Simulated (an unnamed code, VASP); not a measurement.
**Ti in VASP and in the unnamed code**

The input INCAR:

```
  ALGO = Normal
  EDIFF = 1E-7
  ENCUT = 520
  GGA = CA
  ISIF = 2
  ISMEAR = -1
  LASPH = True
  LCHARG = True
  LELF = True
  LREAL = False
  LVHAR = True
  LWAVE = False
  NBANDS = 19
  NELM = 100
  PREC = Accurate
  SIGMA = 0.1
```

File KPOINTS:

```
k-points
0
Gamma
  11 11 11
```

POSCAR

```
Ti
1.0
    0.0000000000      2.6442084183      2.6442084183
    2.6442084183      0.0000000000      2.6442084183
    2.6442084183      2.6442084183      0.0000000000
Ti
2
Direct
    0.1250000000      0.1250000000      0.1250000000
    0.8750000000      0.8750000000      0.8750000000
```

Input for the unnamed code:

```yaml
crystal:
  lattice:
    - [0.0, 2.6442084183, 2.6442084183]
    - [2.6442084183, 0.0, 2.6442084183]
    - [2.6442084183, 2.6442084183, 0.0]
  atoms:
    - { symbol: Ti, position: [0.125, 0.125, 0.125] }
    - { symbol: Ti, position: [0.875, 0.875, 0.875] }
hamiltonian:
  xc: lda
  pseudopotentials:
    kind: paw
    paw:
      Ti: "pseudopotentials/Ti.paw"
basis:
  ecutwfc: 420
  fft_grid_basis: typed
kpoints:
  mp_grid: { grid: [11, 11, 11], shift: [0, 0, 0] }
magnetization:
  spin_polarized: false
scf:
  occupations: { method: fermi_dirac, width: 0.1 }
  lower_state_search: "off"
output:
  stress: true
```

Alike in both runs: task single point; functional LDA; k mesh 11 × 11 × 11; occupations fermi-dirac, width 0.1 eV; no spin polarisation.

|  | VASP | unnamed code |
| --- | --- | --- |
| version | VASP 6.6.1 | unnamed code |
| potentials or method | VASP PAW LDA potentials, release 64 (Ti_sv), cutoff 520 eV | plane waves (420 eV) with PAW, scalar-relativistic |
| valence electrons in the cell | 24 | 24 |

|  | VASP | unnamed code | unnamed code less VASP |
| --- | --- | --- | --- |
| pressure (GPa) | 2.2 | 1.5 | -0.64 |

LDA's correlation is that of Perdew and Zunger in VASP and of Perdew and Wang (1992) in the unnamed code.

Run times:

- unnamed code: 1 s of wall time on 2 threads of an Arm Neoverse V1.

Each run was timed once on a host shared with other jobs, which can slow it. A time includes anything else that the run computed. The unnamed code was a development build. These times show the scale of the cost.
